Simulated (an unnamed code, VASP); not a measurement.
# One calculation of Al2O3, two programs

POSCAR

```
Al2O3
1.0
    0.0000000000      0.0000000000     -2.9954281823
   -4.6289548234      0.0000000000      0.0000000000
   -0.3855919368      9.6087998631      0.0000000000
Al O
4 6
Direct
    0.5000000000      0.5087894652      0.9153998761
    0.5000000000      0.3938161748      0.2538001239
    0.0000000000      0.0222507246      0.7538001239
    0.0000000000      0.8803549154      0.4153998761
    0.5000000000      0.2001136341      0.8072010545
    0.0000000000     -0.0486971800      0.5846000000
    0.0000000000      0.2070566703      0.3072010545
    0.0000000000      0.6955489697      0.8619989455
    0.5000000000      0.7024920059      0.3619989455
    0.5000000000      0.4929528200      0.0846000000
```

File INCAR.step1:

```
SYSTEM = Al2O3
PREC = Accurate
ENCUT = 660
ISMEAR = 0
SIGMA = 0.05
LREAL = .FALSE.
LASPH = .TRUE.
NELM = 120
NBANDS = 35
GGA = PE
ALGO = Normal
EDIFF = 1E-5
LWAVE = .TRUE.
LCHARG = .FALSE.
GGA_COMPAT = .FALSE.
```

INCAR.step2

```
SYSTEM = Al2O3
PREC = Accurate
ENCUT = 660
EDIFF = 1E-6
ISMEAR = 0
SIGMA = 0.05
LREAL = .FALSE.
LASPH = .TRUE.
NELM = 120
ALGO = Normal
ISIF = 2
LWAVE = .FALSE.
LCHARG = .TRUE.
METAGGA = R2SCAN
LMIXTAU = .TRUE.
LELF = .TRUE.
LVHAR = .TRUE.
NBANDS = 35
ISTART = 1
GGA_COMPAT = .FALSE.
```

File KPOINTS:

```
regular mesh
0
G
  7 5 3
  0 0 0
```

Input for the unnamed code:

```yaml
crystal:
  lattice:
    - [0.0, 0.0, -2.9954281823]
    - [-4.6289548234, 0.0, 0.0]
    - [-0.3855919368, 9.6087998631, 0.0]
  atoms:
    - { symbol: Al, position: [0.5, 0.5087894652, 0.9153998761] }
    - { symbol: Al, position: [0.5, 0.3938161748, 0.2538001239] }
    - { symbol: Al, position: [0.0, 0.0222507246, 0.7538001239] }
    - { symbol: Al, position: [0.0, 0.8803549154, 0.4153998761] }
    - { symbol: O, position: [0.5, 0.2001136341, 0.8072010545] }
    - { symbol: O, position: [0.0, -0.04869718, 0.5846] }
    - { symbol: O, position: [0.0, 0.2070566703, 0.3072010545] }
    - { symbol: O, position: [0.0, 0.6955489697, 0.8619989455] }
    - { symbol: O, position: [0.5, 0.7024920059, 0.3619989455] }
    - { symbol: O, position: [0.5, 0.49295282, 0.0846] }
basis:
  ecutwfc: 500
kpoints:
  mp_grid: { grid: [7, 5, 3] }
hamiltonian:
  xc: r2scan
scf:
  occupations: { method: gaussian, width: 0.05 }
output:
  forces: true
  stress: true
  eigenvalues: true
```

Alike in both runs: task single point; functional r2SCAN; k mesh 7 × 5 × 3; occupations gaussian, width 0.05 eV; no spin polarisation.

|  | VASP | unnamed code |
| --- | --- | --- |
| version | VASP 6.6.1 | unnamed code |
| potentials or method | VASP PAW PBE potentials, release 64 (Al, O) | scalar-relativistic, plane waves, PAW |
| plane-wave cutoff (eV) | 660 | 500 |
| valence electrons in the cell | 48 | 48 |

VASP gave:

```
gap on the k mesh at the Fermi level (eV)                     : 4.12
least direct gap on the mesh (eV)                             : 4.12
pressure (GPa)                                                : 1.1
traceless stress, the component that is largest in VASP (GPa) : 2.47
rms of the force components (eV/Å)                            : 0.495
```

Question: What did the unnamed code give for the same quantities?

Answer: gap on the k mesh at the Fermi level (eV): 4.12; least direct gap on the mesh (eV): 4.12; pressure (GPa): 1.3; traceless stress, the component that is largest in VASP (GPa): 2.12; rms of the force components (eV/Å): 0.478.

VASP's potentials were made for PBE, not for r2SCAN. Atom by atom the forces differ by 0.026 eV/Å (rms over components). With one functional, cell and mesh, what is left measures potentials, basis and numerics.

Time and hardware:

- unnamed code: 15 s of wall time on 2 threads of an Arm Neoverse V2, started by `dft run input.yaml --threads 2 --pin off --max-ram 5120MiB --backend cpu --events-out ev --progress --plain --runs-dir out`.

Each run was timed once on a host shared with other jobs, which can slow it. A run may also have computed things that aren't shown. The unnamed code was a development build.
